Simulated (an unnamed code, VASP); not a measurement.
## Ga in VASP and in the unnamed code

```
CELL_PARAMETERS angstrom
1.40830 -4.03199 0.00000
1.40830 4.03199 0.00000
0.00000 0.00000 3.20363
ATOMIC_POSITIONS crystal
Ga 0.87438 0.12562 0.25000
Ga 0.12562 0.87438 0.75000
```

Alike in both runs: task single point; functional PBE; k mesh 16 × 16 × 14; occupations gaussian, width 0.1 eV; no spin polarisation.

```csv
,VASP,unnamed code
version,VASP 6.6.1,unnamed code
potentials or method,"VASP PAW PBE potentials, release 64 (Ga_d)","scalar-relativistic, plane waves, PAW"
plane-wave cutoff (eV),520,420
valence electrons in the cell,26,26
```

|  | VASP | unnamed code | unnamed code less VASP |
| --- | --- | --- | --- |
| gap on the k mesh at the Fermi level (eV) | none | none | - |
| pressure (GPa) | 3.8 | 3.7 | -0.10 |
| traceless stress, the component that is largest in VASP (GPa) | -3.79 | -3.78 | +0.016 |
| rms of the force components (eV/Å) | 0.432 | 0.428 | -0.0044 |

Atom by atom the forces differ by 0.004 eV/Å (rms over components). A gap of «none» marks a metal or a gap that the smearing closes.

How long it took:

- unnamed code: 16 s of wall time on 1 thread (processor not recorded), started by `dft run input.yaml --threads 1 --pin off --max-ram 1331MiB --backend cpu --events-out ev --progress --plain --runs-dir out`.

Each run was timed once on a shared host, so it is rough. A run may also have computed things that aren't shown. The unnamed code was a development build. These times show the scale of the cost.
